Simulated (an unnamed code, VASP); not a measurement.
# AlRu in VASP and in the unnamed code

Contents of INCAR:

```
SYSTEM = AlRu
PREC = Accurate
ENCUT = 520
EDIFF = 1E-6
ISMEAR = 0
SIGMA = 0.15
LREAL = .False.
LASPH = .True.
NELM = 80
ALGO = Fast
ISIF = 2
LWAVE = .False.
LCHARG = .False.
GGA = PE
NBANDS = 25
```

KPOINTS

```
regular mesh
0
Gamma
  14 14 8
  0 0 0
```

File POSCAR:

```
AlRu
1.0
    3.0038895946      0.0000000000      0.0000000000
    0.0000000000      3.0038895946      0.0000000000
    0.0000000000      0.0000000000      6.0077791893
Al Ru
2 2
Direct
    0.0000000000      0.0000000000     -0.0124838143
    0.0000000000      0.0000000000      0.5124838143
    0.5000000000      0.5000000000      0.2500000000
    0.5000000000      0.5000000000      0.7500000000
```

Input for the unnamed code:

```yaml
crystal:
  lattice:
    - [3.0038895946, 0.0, 0.0]
    - [0.0, 3.0038895946, 0.0]
    - [0.0, 0.0, 6.0077791893]
  atoms:
    - { symbol: Al, position: [0.0, 0.0, -0.0124838143] }
    - { symbol: Al, position: [0.0, 0.0, 0.5124838143] }
    - { symbol: Ru, position: [0.5, 0.5, 0.25] }
    - { symbol: Ru, position: [0.5, 0.5, 0.75] }
basis:
  ecutwfc: 420
kpoints:
  mp_grid: { grid: [14, 14, 8] }
hamiltonian:
  xc: pbe
  pseudopotentials: { kind: paw, paw: { folder: soft_1 } }
scf:
  occupations: { method: gaussian, width: 0.15 }
output:
  forces: true
  stress: true
  eigenvalues: true
  write_density: true
  write_potential: true
  elf: true
  volumetric_format: npy
```

Change from the starting cell: mode 4 frozen in at -0.000 Å and mode 12 at -0.075 Å (largest displacements).

Alike in both runs: task single point; functional PBE; k mesh 14 × 14 × 8; occupations gaussian, width 0.15 eV; no spin polarisation.

|  | VASP | unnamed code |
| --- | --- | --- |
| version | VASP 6.6.1 | unnamed code |
| potentials or method | VASP PAW PBE potentials, release 64 (Al, Ru_pv) | scalar-relativistic, plane waves, PAW |
| plane-wave cutoff (eV) | 520 | 420 |
| valence electrons in the cell | 34 | 38 |

|  | VASP | unnamed code | unnamed code less VASP |
| --- | --- | --- | --- |
| gap on the k mesh at the Fermi level (eV) | none | none | - |
| pressure (GPa) | 0.6 | 0.6 | 0.00 |
| traceless stress, the component that is largest in VASP (GPa) | 0.12 | 0.12 | +0.003 |
| rms of the force components (eV/Å) | 0.334 | 0.332 | -0.0016 |

Atom by atom the forces differ by 0.002 eV/Å (rms over components). A gap of «none» marks a metal or a gap that the smearing closes. VASP's potentials hold 34 valence electrons a cell and the unnamed code's 38, so a difference there can come from the potentials and not from the codes.

Cost of the runs:

|  | VASP | unnamed code |
| --- | --- | --- |
| wall time | not given | 2.8 s |
| run on | 1 core | 2 threads |
| processor | AMD EPYC 9R45 (Zen 5) | AMD EPYC 9R45 (Zen 5) |
| launch command | `mpirun -np 1 vasp_std > vasp.out` | `dft run input.yaml --threads 2 --pin off --max-ram 4096MiB --backend cpu --events-out ev --progress --plain --runs-dir out` |

Each time is that of a single run on a shared host, so it is rough. A time includes anything else that the run computed. The unnamed code was a development build.
